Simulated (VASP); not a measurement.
# Sb (Pm-3m) in VASP: single point with r2SCAN

Aim: the single point of Sb with r2SCAN.

All numbers are computed with VASP 6.6.1; they aren't measurements. Logs are shortened: lines on timing, memory, paths and dates and some standing lists are left out, and cuts for length are marked.

### 1 The cell of the first run

Symmetry: Pm-3m, No. 221, cubic system. Conventional cell: a = 3.062 Å, b = 3.062 Å, c = 3.062 Å, α = 90.00°, β = 90.00°, γ = 90.00°. Sb (site symmetry m-3m) has 6 Sb at 3.06 Å within 4.0 Å.

This isn't the form of Sb at room conditions, which is rhombohedral.

### 2 Single point, r2SCAN

Contents of POSCAR:

```
Sb
1.0
    3.0616480551      0.0000000000      0.0000000000
    0.0000000000      3.0616480551      0.0000000000
    0.0000000000      0.0000000000      3.0616480551
Sb
1
Direct
    0.0000000000      0.0000000000      0.0000000000
```

Contents of INCAR.step1:

```
SYSTEM = Sb
PREC     = Accurate       ! precision mode
ENCUT    = 550            ! plane-wave cutoff, eV
ISMEAR   = 0              ! smearing method
SIGMA    = 0.1            ! smearing width, eV
LREAL    = .False.        ! projectors in reciprocal space
LASPH    = .True.         ! aspherical terms in the spheres
NELM     = 120            ! most SCF steps
NBANDS   = 8              ! bands
GGA      = PE             ! functional
ALGO     = Normal         ! electronic algorithm
EDIFF    = 1E-5           ! SCF threshold, eV
LWAVE    = .True.         ! write WAVECAR
LCHARG   = .False.        ! write CHGCAR
GGA_COMPAT= .False.
```

Contents of INCAR.step2:

```
SYSTEM = Sb
PREC     = Accurate       ! precision mode
ENCUT    = 550            ! plane-wave cutoff, eV
EDIFF    = 1E-6           ! SCF threshold, eV
ISMEAR   = 0              ! smearing method
SIGMA    = 0.1            ! smearing width, eV
LREAL    = .False.        ! projectors in reciprocal space
LASPH    = .True.         ! aspherical terms in the spheres
NELM     = 120            ! most SCF steps
ALGO     = Normal         ! electronic algorithm
ISIF     = 2              ! what is computed and relaxed
LWAVE    = .False.        ! write WAVECAR
LCHARG   = .True.         ! write CHGCAR
METAGGA  = R2SCAN         ! meta-GGA
LMIXTAU  = .True.       
LELF     = .True.         ! ELF
LVHAR    = .True.       
NBANDS   = 8              ! bands
ISTART   = 1            
GGA_COMPAT= .False.
```

Contents of KPOINTS:

```
Automatic mesh
0
Gamma
  14 14 14
  0 0 0
```

Potentials or basis: VASP PAW PBE potentials, release 64 (Sb).

Run with:

```console
$ cat potpaw_PBE.64/Sb/POTCAR > POTCAR
$ cp INCAR.step1 INCAR
$ mpirun -np 1 vasp_std > vasp.out
$ cp INCAR.step2 INCAR
$ mpirun -np 1 vasp_std > vasp.out
```

OUTCAR:

```text
SYSTEM = Sb
   PREC = Accurate
   ENCUT = 550
   EDIFF = 1E-6
   ISMEAR = 0
   LREAL = .False.
   LASPH = .True.
   NELM = 120
   ISIF = 2
   METAGGA = R2SCAN
   ISTART = 1

 ion  position               nearest neighbor table
   1  0.000  0.000  0.000-

  LATTYP: Found a simple cubic cell.
 ALAT       =     3.0616480551

  Lattice vectors:

 A1 = (   3.0616480551,   0.0000000000,   0.0000000000)
 A2 = (   0.0000000000,   3.0616480551,   0.0000000000)
 A3 = (   0.0000000000,   0.0000000000,   3.0616480551)

Analysis of symmetry for initial positions (statically):
=====================================================================
 Subroutine PRICEL returns:
 Original cell was already a primitive cell.

 Routine SETGRP: Setting up the symmetry group for a
 simple cubic supercell.

 Subroutine GETGRP returns: Found 48 space group operations
 (whereof 48 operations were pure point group operations)
 out of a pool of 48 trial point group operations.

The static configuration has the point symmetry O_h .

Analysis of symmetry for dynamics (positions and initial velocities):
=====================================================================
 Subroutine PRICEL returns:
 Original cell was already a primitive cell.

 Routine SETGRP: Setting up the symmetry group for a
 simple cubic supercell.

 Subroutine GETGRP returns: Found 48 space group operations
 (whereof 48 operations were pure point group operations)
 out of a pool of 48 trial point group operations.

The dynamic configuration has the point symmetry O_h .

 Subroutine INISYM returns: Found 48 space group operations
 (whereof 48 operations are pure point group operations),
 and found     1 'primitive' translations

----------------------------------------------------------------------------------------

                                     Primitive cell

  volume of cell :      28.6989

  direct lattice vectors                    reciprocal lattice vectors
     3.061648055  0.000000000  0.000000000     0.326621474  0.000000000  0.000000000
     0.000000000  3.061648055  0.000000000     0.000000000  0.326621474  0.000000000
     0.000000000  0.000000000  3.061648055     0.000000000  0.000000000  0.326621474

  length of vectors
     3.061648055  3.061648055  3.061648055     0.326621474  0.326621474  0.326621474

  position of ions in fractional coordinates (direct lattice)
     0.000000000  0.000000000  0.000000000

  ion indices of the primitive-cell ions
   primitive index   ion index
                 1           1

----------------------------------------------------------------------------------------

 KPOINTS: Automatic mesh

Automatic generation of k-mesh.
 Grid dimensions read from file:
 generate k-points for:   14   14   14

 Generating k-lattice:

  Cartesian coordinates                     Fractional coordinates (reciprocal lattice)
     0.023330105  0.000000000  0.000000000     0.071428571  0.000000000  0.000000000
     0.000000000  0.023330105  0.000000000     0.000000000  0.071428571  0.000000000
     0.000000000  0.000000000  0.023330105     0.000000000  0.000000000  0.071428571

  Length of vectors
     0.023330105  0.023330105  0.023330105

  Shift w.r.t. Gamma in fractional coordinates (k-lattice)
     0.000000000  0.000000000  0.000000000

 Subroutine IBZKPT returns following result:
 ===========================================

 Found    120 irreducible k-points:

 Following reciprocal coordinates:
            Coordinates               Weight
  0.000000  0.000000  0.000000      1.000000
  0.071429  0.000000  0.000000      6.000000
  0.142857  0.000000  0.000000      6.000000
  0.214286  0.000000  0.000000      6.000000
  0.285714  0.000000  0.000000      6.000000
  0.357143  0.000000  0.000000      6.000000
[... 16 lines left out ...]
  0.285714  0.214286  0.000000     24.000000
  0.357143  0.214286  0.000000     24.000000
 [... further k-points ...]
   k-points           NKPTS =    120   k-points in BZ     NKDIM =    120   number of bands    NBANDS=      8
   number of dos      NEDOS =    301   number of ions     NIONS =      1
   total plane-waves  NPLWV =  13824
   dimension x,y,z NGX =    24 NGY =   24 NGZ =   24
   dimension x,y,z NGXF=    48 NGYF=   48 NGZF=   48
   ions per type =               1
   NGX,Y,Z   is equivalent  to a cutoff of  13.03, 13.03, 13.03 a.u.
   NGXF,Y,Z  is equivalent  to a cutoff of  26.06, 26.06, 26.06 a.u.
 SYSTEM =  Sb
   PREC   = accura    normal or accurate (medium, high low for compatibility)
   ISTART =      1    job   : 0-new  1-cont  2-samecut
   ICHARG =      0    charge: 1-file 2-atom 10-const
   ISPIN  =      1    spin polarized calculation?
   LNONCOLLINEAR =      F non collinear calculations
   LSORBIT =      F    spin-orbit coupling
   LASPH  =      T    aspherical Exc in radial PAW
   ENCUT  =  550.0 eV  40.42 Ry    6.36 a.u.   5.85  5.85  5.85*2*pi/ulx,y,z
   NELM   =    120;   NELMIN=  2; NELMDL=  0     # of ELM steps
   EDIFF  = 0.1E-05   stopping-criterion for ELM
   LREAL  =      F    real-space projection
[... 7 lines left out ...]
   TEBEG  =    0.0;   TEEND  =   0.0 temperature during run
   PSTRESS=    0.0 pullay stress
   NELECT =       5.0000    total number of electrons
   NUPDOWN=      -1.0000    fix difference up-down
   EMIN   =  10.00;   EMAX   =-10.00  energy-range for DOS
   EFERMI =   0.00;   METHOD = LEGACY
   ISMEAR =     0;   SIGMA  =   0.10  broadening in eV -4-tet -1-fermi 0-gaus
   EFERMI_NEDOS =   21; number of points for ismear=-14 and -15
   IALGO  =     38    algorithm
   IMIX   =      4    mixing-type and parameters
     AMIX     =   0.40;   BMIX     =  1.00
     AMIX_MAG =   1.60;   BMIX_MAG =  1.00
  volume/ion in A,a.u.               =      28.70       193.67
  Fermi-wavevector in a.u.,A,eV,Ry     =   0.914344  1.727859 11.374807  0.836025
  Thomas-Fermi vector in A             =   2.038960
   LORBIT       =      0    0 simple, 1 ext, 2 COOP (PROOUT), +10 PAW based schemes
   METAGGA = R2SCAN    functional components
   LHFCALC =     F    Hartree Fock is set to
   AEXX    =    0.0000 exact exchange contribution
   IVDW    =     0    specifies the selected vdW correction
   LEPSILON=     F    determine dielectric tensor
   LRPA    =     F    only Hartree local field effects (RPA)
 non-spin polarized calculation
 Gauss-broadening in eV      SIGMA  =   0.10
  energy-cutoff  :      550.00
  volume of cell :       28.70
 maximum number of plane-waves:       861
 NGX is ok and might be reduce to    24

 number of electron       4.9999999 magnetization

 Free energy of the ion-electron system (eV)
  ---------------------------------------------------
  ext. energy  EPLUGINS =         0.00000000
  ---------------------------------------------------
  free energy    TOTEN  =       -25.64162788 eV

  energy without entropy =      -25.63834155  energy(sigma->0) =      -25.63998472

 E-fermi :   7.5307     XC(G=0): -10.2818

 val. band max:        7.5193995688   @ k =   0.5000   0.2857   0.2857
 cond. band min:       7.5395928730   @ k =   0.2857   0.2143   0.0000
 fundamental gap:      0.0201933042
 Fermi energy:         7.5307389335

 k-point     1 :       0.0000    0.0000    0.0000
  band No.  band energies     occupation
      1      -5.7296      2.00000
      2      11.1064      0.00000
      3      11.1064      0.00000
      4      11.1064      0.00000
      5      14.8419      0.00000
      6      14.8419      0.00000
      7      16.9633      0.00000
      8      26.2321      0.00000

 k-point     2 :       0.0714    0.0000    0.0000
  band No.  band energies     occupation
      1      -5.6483      2.00000
      2      10.0723      0.00000
      3      11.1879      0.00000
      4      11.1879      0.00000
      5      14.9041      0.00000
      6      15.5599      0.00000
      7      17.4451      0.00000
      8      25.5415      0.00000

 k-point     3 :       0.1429    0.0000    0.0000
  band No.  band energies     occupation
      1      -5.4063      2.00000
      2       8.2119      0.00000
      3      11.4267      0.00000
      4      11.4267      0.00000
      5      15.0896      0.00000
      6      16.2432      0.00000
      7      19.1064      0.00000
      8      24.3105      0.00000

 k-point     4 :       0.2143    0.0000    0.0000
  band No.  band energies     occupation
      1      -5.0108      2.00000
      2       6.3044      2.00000
      3      11.8037      0.00000
      4      11.8037      0.00000
      5      15.3940      0.00000
      6      16.7048      0.00000
      7      21.2857      0.00000
      8      23.0120      0.00000

 k-point     5 :       0.2857    0.0000    0.0000
  band No.  band energies     occupation
      1      -4.4801      2.00000
      2       4.5347      2.00000
      3      12.2811      0.00000
      4      12.2811      0.00000
      5      15.8060      0.00000
      6      17.2163      0.00000
      7      21.7777      0.00000
      8      21.7777      0.00000

 k-point     6 :       0.3571    0.0000    0.0000
  band No.  band energies     occupation
      1      -3.8608      2.00000
      2       3.0056      2.00000
      3      12.7895      0.00000
      4      12.7895      0.00000
      5      16.2953      0.00000
      6      17.8347      0.00000
      7      20.7122      0.00000
      8      20.7122      0.00000

 k-point     7 :       0.4286    0.0000    0.0000
  band No.  band energies     occupation
      1      -3.2772      2.00000
      2       1.8674      2.00000
      3      13.2089      0.00000
      4      13.2089      0.00000
      5      16.7731      0.00000
      6      18.5383      0.00000
      7      19.9526      0.00000
      8      19.9526      0.00000
[... 133 lines left out ...]
 k-point    20 :       0.4286    0.1429    0.0000
  band No.  band energies     occupation
      1      -2.9481      2.00000
      2       2.1684      2.00000
      3      10.4291      0.00000
      4      13.5428      0.00000
      5      15.9351      0.00000
      6      17.9549      0.00000
      7      20.1386      0.00000
      8      20.1889      0.00000

 k-point    21 :       0.5000    0.1429    0.0000
  band No.  band energies     occupation
      1      -2.6776      2.00000
      2       1.7120      2.00000
      3      10.6302      0.00000
      4      13.7141      0.00000
      5      15.6131      0.00000
      6      18.3056      0.00000
      7      19.7826      0.00000
      8      19.9051      0.00000

 k-point    22 :       0.2143    0.2143    0.0000
  band No.  band energies     occupation
      1      -4.2901      2.00000
      2       6.6946      2.00000
      3       7.3112      1.99810
      4      12.5087      0.00000
      5      16.5052      0.00000
      6      18.1086      0.00000
      7      21.1077      0.00000
      8      22.5052      0.00000

 k-point    23 :       0.2857    0.2143    0.0000
  band No.  band energies     occupation
      1      -3.7570      2.00000
      2       5.1815      2.00000
      3       7.5396      0.90035
      4      12.9921      0.00000
      5      16.2333      0.00000
      6      17.3808      0.00000
      7      21.8527      0.00000
      8      22.2806      0.00000

 k-point    24 :       0.3571    0.2143    0.0000
  band No.  band energies     occupation
      1      -3.1333      2.00000
      2       3.6663      2.00000
      3       8.0612      0.00000
      4      13.5080      0.00000
      5      15.1213      0.00000
      6      17.8000      0.00000
      7      21.2311      0.00000
      8      21.5357      0.00000

 [... further k-points ...]

------------------------ aborting loop because EDIFF is reached ----------------------------------------

  FORCE on cell =-STRESS in cart. coord.  units (eV):
  Direction    XX          YY          ZZ          XY          YZ          ZX
  --------------------------------------------------------------------------------------
  -------------------------------------------------------------------------------------
  Total        0.2848896      0.2848896      0.2848896      0.0000000     -0.0000000      0.0000000
  in kB       15.9045518     15.9045518     15.9045518      0.0000000     -0.0000000      0.0000000
  external PRESSURE =      15.9045518 kB  Pullay stress =       0.0000000 kB

 VOLUME and BASIS-vectors are now :
 -----------------------------------------------------------------------------
  energy-cutoff  :      550.00
  volume of cell :       28.70
      direct lattice vectors                 reciprocal lattice vectors
     3.061648055  0.000000000  0.000000000     0.326621474  0.000000000  0.000000000
     0.000000000  3.061648055  0.000000000     0.000000000  0.326621474  0.000000000
     0.000000000  0.000000000  3.061648055     0.000000000  0.000000000  0.326621474

 POSITION                                       TOTAL-FORCE (eV/Angst)
 -----------------------------------------------------------------------------------
      0.00000      0.00000      0.00000         0.000000      0.000000      0.000000
 -----------------------------------------------------------------------------------
    total drift:                               -0.000000      0.000000      0.000000

  FREE ENERGIE OF THE ION-ELECTRON SYSTEM (eV)
  ---------------------------------------------------
  free  energy   TOTEN  =       -25.6416278828 eV

  energy  without entropy=      -25.6383415533  energy(sigma->0) =      -25.63998472
```

Wall time 45 s (1 thread of Intel Xeon 8481C, shared host); peak memory 0.16 GiB.

What came out:

```
Free energy            : -25.6416 eV
Pressure               : 1.6 GPa
Band gap on the k mesh : zero (an odd number of electrons rules out a gap without spin polarisation)
```

Caveat: the PAW data sets were made with another functional, which shifts forces and pressure a little; spin-orbit coupling is left out, which moves the levels of the heavy elements; an odd number of electrons without spin polarisation forces a metal; a magnetic or distorted state may lie lower.

The gap in the log of VASP goes by the Fermi energy; the results here count the filled bands.